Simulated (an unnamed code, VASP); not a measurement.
One calculation of HC, two programs

```
CELL_PARAMETERS angstrom
6.15000 0.00000 0.00000
-3.07500 5.32606 0.00000
0.00000 0.00000 23.64914
ATOMIC_POSITIONS crystal
C 0.02763 0.15321 0.65338
C 0.02754 0.37444 0.65334
H 0.06698 0.08311 0.69239
H 0.06689 0.48417 0.69230
```

Alike in both runs: task single point; functional PBE; dispersion D3(BJ); k mesh 3 × 3 × 1; occupations gaussian, width 0.05 eV; no spin polarisation.

```csv
,VASP,unnamed code
version,VASP 6.6.1,unnamed code
potentials or method,"VASP PAW PBE potentials, release 64 (C, H)","scalar-relativistic, plane waves, PAW"
plane-wave cutoff (eV),520,420
valence electrons in the cell,10,10
```

|  | VASP | unnamed code | unnamed code less VASP |
| --- | --- | --- | --- |
| gap on the k mesh at the Fermi level (eV) | 2.35 | 2.34 | -0.007 |
| rms of the force components (eV/Å) | 3.699 | 3.725 | +0.0266 |

Atom by atom the forces differ by 0.028 eV/Å (rms over components).

How long it took:

- unnamed code: 3.2 s of wall time on 2 threads of an Arm Neoverse V1, started by `dft run input.yaml --threads 2 --pin off --max-ram 5120MiB --backend cpu --events-out ev --progress --plain --runs-dir out`.

Each run was timed once on a shared host, so it is rough. A time includes anything else that the run computed. The unnamed code was a development build.
